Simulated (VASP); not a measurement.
# BeZn2Se3 (P31m) in VASP: a series of runs

The runs below take BeZn2Se3 through single point, with PBE.

Everything below comes from runs of VASP 6.6.1. Logs are shortened: lines on timing, memory, paths and dates and some standing lists are left out, and cuts for length are marked.

## 1. The cell of the first run

The structure is trigonal, space group P31m (No. 157). Conventional cell: a = 6.659 Å, b = 6.659 Å, c = 6.319 Å, α = 90.00°, β = 90.00°, γ = 120.00°. Be (site symmetry 3) has 4 Se at 2.36 Å within 3.1 Å. Within 3.1 Å of Zn (site symmetry m) lie 4 Se at 2.36 Å. Zn (site symmetry 3m) has 4 Se at 2.36 Å within 3.1 Å. Within 3.1 Å of Se (site symmetry m) lie 2 Zn at 2.36 Å and 2 Be at 2.36 Å. Within 3.1 Å of Se (site symmetry 3) lie 3 Zn at 2.36 Å and 1 Be at 2.36 Å. Se (site symmetry 3m) has 4 Zn at 2.36 Å within 3.1 Å.

## 2. Single point, PBE

The input, INCAR:

```
PREC = Accurate
ENCUT = 600
EDIFF = 1E-6
ISMEAR = 0
SIGMA = 0.1
LREAL = False
LASPH = True
NELM = 120
ALGO = Normal
ISIF = 2
LWAVE = False
LCHARG = False
GGA = PE
NBANDS = 56
GGA_COMPAT = False
```

The input, KPOINTS:

```
Automatic mesh
0
Gamma
  3 3 4
```

The input, POSCAR:

```
BeZn2Se3
1.0
    6.6589208200      0.0000000000      0.0000000000
   -3.3294604100      5.7667945900      0.0000000000
    0.0000000000      0.0000000000      6.3192060700
Be Zn Se
2 4 6
Direct
    0.6666666700      0.3333333300      0.5005205600
    0.3333333300      0.6666666700      0.5005205600
    0.3333333300      0.3333333300      0.0005205600
    0.0000000000      0.6666666700      0.0005205600
    0.6666666700      0.0000000000      0.0005205600
    0.0000000000      0.0000000000      0.5005205600
    0.3333333300      0.3333333300      0.3744794400
    0.0000000000      0.6666666700      0.3744794400
    0.6666666700      0.0000000000      0.3744794400
    0.6666666700      0.3333333300      0.8744794400
    0.3333333300      0.6666666700      0.8744794400
    0.0000000000      0.0000000000      0.8744794400
```

Potentials or basis: VASP PAW PBE potentials, release 64 (Be, Zn, Se).

Started as:

```console
> cat potpaw_PBE.64/Be/POTCAR potpaw_PBE.64/Zn/POTCAR potpaw_PBE.64/Se/POTCAR > POTCAR
> mpirun -np 1 vasp_std > vasp.out
```

OUTCAR:

```text
PREC = Accurate
   ENCUT = 600
   EDIFF = 1E-6
   ISMEAR = 0
   LREAL = False
   LASPH = True
   NELM = 120
   ISIF = 2
   GGA = PE

 ion  position               nearest neighbor table
   1  0.667  0.333  0.501-   9 2.36   8 2.36   7 2.36  10 2.36
   2  0.333  0.667  0.501-   8 2.36   9 2.36   7 2.36  11 2.36
   3  0.333  0.333  0.001-  12 2.36  11 2.36  10 2.36   7 2.36
   4  0.000  0.667  0.001-  12 2.36  11 2.36  10 2.36   8 2.36
   5  0.667  0.000  0.001-  10 2.36  12 2.36  11 2.36   9 2.36
   6  0.000  0.000  0.501-   7 2.36   8 2.36   9 2.36  12 2.36
   7  0.333  0.333  0.374-   6 2.36   2 2.36   1 2.36   3 2.36
   8  0.000  0.667  0.374-   6 2.36   2 2.36   1 2.36   4 2.36
   9  0.667  0.000  0.374-   1 2.36   6 2.36   2 2.36   5 2.36
  10  0.667  0.333  0.874-   5 2.36   4 2.36   3 2.36   1 2.36
  11  0.333  0.667  0.874-   4 2.36   5 2.36   3 2.36   2 2.36
  12  0.000  0.000  0.874-   3 2.36   4 2.36   5 2.36   6 2.36

  LATTYP: Found a hexagonal cell.
 ALAT       =     6.6589208200
 C/A-ratio  =     0.9489835126

  Lattice vectors:

 A1 = (   6.6589208200,   0.0000000000,   0.0000000000)
 A2 = (  -3.3294604100,   5.7667945900,   0.0000000000)
 A3 = (   0.0000000000,   0.0000000000,   6.3192060700)

Analysis of symmetry for initial positions (statically):
=====================================================================
 Subroutine PRICEL returns:
 Original cell was already a primitive cell.

 Routine SETGRP: Setting up the symmetry group for a
 hexagonal supercell.

 Subroutine GETGRP returns: Found  6 space group operations
 (whereof  6 operations were pure point group operations)
 out of a pool of 24 trial point group operations.

The static configuration has the point symmetry C_3v.

Analysis of symmetry for dynamics (positions and initial velocities):
=====================================================================
 Subroutine PRICEL returns:
 Original cell was already a primitive cell.

 Routine SETGRP: Setting up the symmetry group for a
 hexagonal supercell.

 Subroutine GETGRP returns: Found  6 space group operations
 (whereof  6 operations were pure point group operations)
 out of a pool of 24 trial point group operations.

The dynamic configuration has the point symmetry C_3v.

 Subroutine INISYM returns: Found  6 space group operations
 (whereof  6 operations are pure point group operations),
 and found     1 'primitive' translations

----------------------------------------------------------------------------------------

                                     Primitive cell

  volume of cell :     242.6615

  direct lattice vectors                    reciprocal lattice vectors
     6.658920820  0.000000000  0.000000000     0.150174484  0.086703279  0.000000000
    -3.329460410  5.766794590  0.000000000     0.000000000  0.173406558  0.000000000
     0.000000000  0.000000000  6.319206070     0.000000000  0.000000000  0.158247727

  length of vectors
     6.658920820  6.658920818  6.319206070     0.173406558  0.173406558  0.158247727

  position of ions in fractional coordinates (direct lattice)
     0.666666670  0.333333330  0.500520560
     0.333333330  0.666666670  0.500520560
     0.333333330  0.333333330  0.000520560
     0.000000000  0.666666670  0.000520560
     0.666666670  0.000000000  0.000520560
     0.000000000  0.000000000  0.500520560
     0.333333330  0.333333330  0.374479440
     0.000000000  0.666666670  0.374479440
     0.666666670  0.000000000  0.374479440
     0.666666670  0.333333330  0.874479440
     0.333333330  0.666666670  0.874479440
     0.000000000  0.000000000  0.874479440

  ion indices of the primitive-cell ions
   primitive index   ion index
                 1           1
                 2           2
                 3           3
                 4           4
                 5           5
                 6           6
                 7           7
                 8           8
                 9           9
                10          10
                11          11
                12          12

----------------------------------------------------------------------------------------

 KPOINTS: Automatic mesh

Automatic generation of k-mesh.
 Grid dimensions read from file:
 generate k-points for:    3    3    4

 Generating k-lattice:

  Cartesian coordinates                     Fractional coordinates (reciprocal lattice)
     0.050058161  0.028901093  0.000000000     0.333333333  0.000000000  0.000000000
     0.000000000  0.057802186  0.000000000     0.000000000  0.333333333  0.000000000
     0.000000000  0.000000000  0.039561932     0.000000000  0.000000000  0.250000000

  Length of vectors
     0.057802186  0.057802186  0.039561932

  Shift w.r.t. Gamma in fractional coordinates (k-lattice)
     0.000000000  0.000000000  0.000000000

 Subroutine IBZKPT returns following result:
 ===========================================

 Found     10 irreducible k-points:

 Following reciprocal coordinates:
            Coordinates               Weight
  0.000000  0.000000  0.000000      1.000000
  0.333333  0.000000  0.000000      6.000000
  0.333333  0.333333  0.000000      2.000000
  0.000000  0.000000  0.250000      2.000000
  0.333333  0.000000  0.250000     12.000000
  0.333333  0.333333  0.250000      2.000000
 -0.333333 -0.333333  0.250000      2.000000
  0.000000  0.000000  0.500000      1.000000
  0.333333  0.000000  0.500000      6.000000
  0.333333  0.333333  0.500000      2.000000
   k-points           NKPTS =     10   k-points in BZ     NKDIM =     10   number of bands    NBANDS=     56
   number of dos      NEDOS =    301   number of ions     NIONS =     12
   total plane-waves  NPLWV = 145800
   dimension x,y,z NGX =    54 NGY =   54 NGZ =   50
   dimension x,y,z NGXF=   108 NGYF=  108 NGZF=  100
   ions per type =               2   4   6
   NGX,Y,Z   is equivalent  to a cutoff of  13.48, 13.48, 13.15 a.u.
   NGXF,Y,Z  is equivalent  to a cutoff of  26.96, 26.96, 26.31 a.u.
 SYSTEM =  unknown system
   PREC   = accura    normal or accurate (medium, high low for compatibility)
   ISTART =      0    job   : 0-new  1-cont  2-samecut
   ICHARG =      2    charge: 1-file 2-atom 10-const
   ISPIN  =      1    spin polarized calculation?
   LNONCOLLINEAR =      F non collinear calculations
   LSORBIT =      F    spin-orbit coupling
   LASPH  =      T    aspherical Exc in radial PAW
   ENCUT  =  600.0 eV  44.10 Ry    6.64 a.u.  13.30 13.30 12.62*2*pi/ulx,y,z
   NELM   =    120;   NELMIN=  2; NELMDL= -5     # of ELM steps
   EDIFF  = 0.1E-05   stopping-criterion for ELM
   LREAL  =      F    real-space projection
   EDIFFG = 0.1E-04   stopping-criterion for IOM
   NSW    =      0    number of steps for IOM
   IBRION =     -1    ionic relax: 0-MD 1-quasi-New 2-CG
   NFREE  =      0    steps in history (QN), initial steepest desc. (CG)
   ISIF   =      2    stress and relaxation
   ISYM   =      2    0-nonsym 1-usesym 2-fastsym
   POTIM  = 0.5000    time-step for ionic-motion
   TEBEG  =    0.0;   TEEND  =   0.0 temperature during run
   PSTRESS=    0.0 pullay stress
   NELECT =      88.0000    total number of electrons
   NUPDOWN=      -1.0000    fix difference up-down
   EMIN   =  10.00;   EMAX   =-10.00  energy-range for DOS
   EFERMI =   0.00;   METHOD = LEGACY
   ISMEAR =     0;   SIGMA  =   0.10  broadening in eV -4-tet -1-fermi 0-gaus
   EFERMI_NEDOS =   21; number of points for ismear=-14 and -15
   IALGO  =     38    algorithm
   IMIX   =      4    mixing-type and parameters
     AMIX     =   0.40;   BMIX     =  1.00
     AMIX_MAG =   1.60;   BMIX_MAG =  1.00
  volume/ion in A,a.u.               =      20.22       136.46
  Fermi-wavevector in a.u.,A,eV,Ry     =   1.167442  2.206146 18.543674  1.362922
  Thomas-Fermi vector in A             =   2.303942
   LORBIT       =      0    0 simple, 1 ext, 2 COOP (PROOUT), +10 PAW based schemes
   GGA     = PE    functional components
   LHFCALC =     F    Hartree Fock is set to
   AEXX    =    0.0000 exact exchange contribution
   IVDW    =     0    specifies the selected vdW correction
   LEPSILON=     F    determine dielectric tensor
   LRPA    =     F    only Hartree local field effects (RPA)
 non-spin polarized calculation
 Gauss-broadening in eV      SIGMA  =   0.10
  energy-cutoff  :      600.00
  volume of cell :      242.66
 maximum number of plane-waves:      8143
 NGX is ok and might be reduce to    54

 number of electron      87.9999991 magnetization

 Free energy of the ion-electron system (eV)
  ---------------------------------------------------
  ext. energy  EPLUGINS =         0.00000000
  ---------------------------------------------------
  free energy    TOTEN  =       -40.52837127 eV

  energy without entropy =      -40.52837127  energy(sigma->0) =      -40.52837127

 E-fermi :   3.0102     XC(G=0):  -9.4923

 val. band max:        2.5113739957   @ k =   0.0000   0.0000   0.0000
 cond. band min:       4.7191976176   @ k =   0.0000   0.0000   0.0000
 fundamental gap:      2.2078236220
 Fermi energy:         3.0101561127

 k-point     1 :       0.0000    0.0000    0.0000
  band No.  band energies     occupation
      1     -11.2720      2.00000
      2     -10.2680      2.00000
      3     -10.1193      2.00000
      4     -10.0234      2.00000
      5      -9.9481      2.00000
      6      -9.9481      2.00000
[... 48 lines left out ...]
     55       8.8163      0.00000
     56       9.5163      0.00000

 k-point     2 :       0.3333    0.0000    0.0000
  band No.  band energies     occupation
      1     -11.0239      2.00000
      2     -10.4498      2.00000
      3     -10.2424      2.00000
      4     -10.1264      2.00000
      5      -9.9275      2.00000
      6      -9.8985      2.00000
[... 465 lines left out ...]
  band No.  band energies     occupation
      1     -10.4658      2.00000
      2     -10.3382      2.00000
      3     -10.3382      2.00000
      4     -10.2639      2.00000
      5     -10.1933      2.00000
      6     -10.1933      2.00000
[... 48 lines left out ...]
     55       7.8760      0.00000
     56       7.8760      0.00000

------------------------ aborting loop because EDIFF is reached ----------------------------------------

  FORCE on cell =-STRESS in cart. coord.  units (eV):
  Direction    XX          YY          ZZ          XY          YZ          ZX
  --------------------------------------------------------------------------------------
  -------------------------------------------------------------------------------------
  Total        8.3318486      8.3318486      8.4703916      0.0000000     -0.0000000      0.0000000
  in kB       55.0111976     55.0111976     55.9259310      0.0000000     -0.0000000      0.0000000
  external PRESSURE =      55.3161087 kB  Pullay stress =       0.0000000 kB

 VOLUME and BASIS-vectors are now :
 -----------------------------------------------------------------------------
  energy-cutoff  :      600.00
  volume of cell :      242.66
      direct lattice vectors                 reciprocal lattice vectors
     6.658920820  0.000000000  0.000000000     0.150174484  0.086703279  0.000000000
    -3.329460410  5.766794590  0.000000000     0.000000000  0.173406558  0.000000000
     0.000000000  0.000000000  6.319206070     0.000000000  0.000000000  0.158247727

 POSITION                                       TOTAL-FORCE (eV/Angst)
 -----------------------------------------------------------------------------------
      3.32946      1.92226      3.16289        -0.000000      0.000000      0.024769
     -0.00000      3.84453      3.16289        -0.000000      0.000000      0.024769
      1.10982      1.92226      0.00329         0.008682      0.015037     -0.018290
     -2.21964      3.84453      0.00329         0.008682     -0.015037     -0.018290
      4.43928      0.00000      0.00329        -0.017363      0.000000     -0.018290
      0.00000      0.00000      3.16289        -0.000000      0.000000      0.104342
      1.10982      1.92226      2.36641         0.756282      1.309920      1.025610
     -2.21964      3.84453      2.36641         0.756282     -1.309920      1.025610
      4.43928      0.00000      2.36641        -1.512565      0.000000      1.025610
      3.32946      1.92226      5.52602        -0.000000      0.000000     -1.589245
     -0.00000      3.84453      5.52602        -0.000000      0.000000     -1.589245
      0.00000      0.00000      5.52602        -0.000000      0.000000      0.002651
 -----------------------------------------------------------------------------------
    total drift:                                0.000001      0.000002     -0.001382

  FREE ENERGIE OF THE ION-ELECTRON SYSTEM (eV)
  ---------------------------------------------------
  free  energy   TOTEN  =       -40.5283712661 eV

  energy  without entropy=      -40.5283712661  energy(sigma->0) =      -40.52837127
```

Wall time 5.7 min (1 thread of Oxide Virtual Turin-like, shared host); peak memory 0.39 GiB.

What came out:

| Quantity | Value |
| --- | --- |
| Free energy | -40.5284 eV |
| Pressure | 5.5 GPa |
| Largest force | 1.827 eV/Å |
| Band gap on the k mesh | 2.21 eV |

Forces in eV/Å, atoms in the order of the input:
```
Be   0.000  0.000  0.025
Be   0.000  0.000  0.025
Zn   0.009  0.015 -0.018
Zn   0.009 -0.015 -0.018
Zn  -0.017  0.000 -0.018
Zn   0.000  0.000  0.104
Se   0.756  1.310  1.026
Se   0.756 -1.310  1.026
Se  -1.513  0.000  1.026
Se   0.000  0.000 -1.589
Se   0.000  0.000 -1.589
Se   0.000  0.000  0.003
```

Caveat: the cell stands under pressure; forces of over 1 eV/Å act on the atoms, so gaps and moduli don't describe the material at rest.

(Part 1 of 2 ends here.)
